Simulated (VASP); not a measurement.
Wanted: the native input for a VASP 6.6.1 run.

- Task: relaxation of cell and atoms
- Functional: PBE
- Potentials or basis: VASP PAW PBE potentials, release 64 (Mo_sv)
- Cutoff: 500 eV
- k mesh: 18 × 18 × 18
- Occupations: gaussian, width 0.1 eV
- Spin: no spin polarisation
- Dipole correction: no
- Further INCAR settings: ALGO = Normal; EDIFF = 1e-07; IBRION = 2; EDIFFG = -0.002; NSW = 100; ISIF = 3

The structure of Mo lies in POSCAR:

```
Mo
1.0
   -1.5816435775      1.5816435775      1.5816435775
    1.5816435775     -1.5816435775      1.5816435775
    1.5816435775      1.5816435775     -1.5816435775
Mo
1
Direct
    0.0000000000      0.0000000000      0.0000000000
```

One way to write it, as run:

INCAR

```
ALGO = Normal
EDIFF = 1E-7
EDIFFG = -0.002
ENCUT = 500
GGA = PE
GGA_COMPAT = F
IBRION = 2
ISIF = 3
ISMEAR = 0
LASPH = T
LCHARG = F
LREAL = F
LWAVE = F
NELM = 120
NELMIN = 4
NSW = 100
PREC = Accurate
SIGMA = 0.1
```

KPOINTS

```
k-points
0
Gamma
  18 18 18
```

Potentials or basis: VASP PAW PBE potentials, release 64 (Mo_sv).

Run with:

```sh
$ cat potpaw_PBE.64/Mo_sv/POTCAR > POTCAR
$ mpirun -np 1 vasp_std > vasp.out
```

Results of the run:

```yaml
Relaxed_volume: 15.82 Å³/atom
Relaxed_cell: a = 2.739 Å, b = 2.739 Å, c = 2.739 Å, α = 109.47°, β = 109.47°, γ = 109.47°
Space_group_after_relaxing_to_0.1_Å: Im-3m (No. 229)
Energy_gained_by_relaxing: 0.0 meV/atom
Ionic_steps: 3
Pressure_after_relaxing: 0.0 GPa
Band_gap_on_the_k_mesh: zero (bands 7 and 8 overlap by 5.26 eV)
```

It took 44 s on 1 thread of Intel Xeon 8481C, on a shared host, peak memory 0.15 GiB.
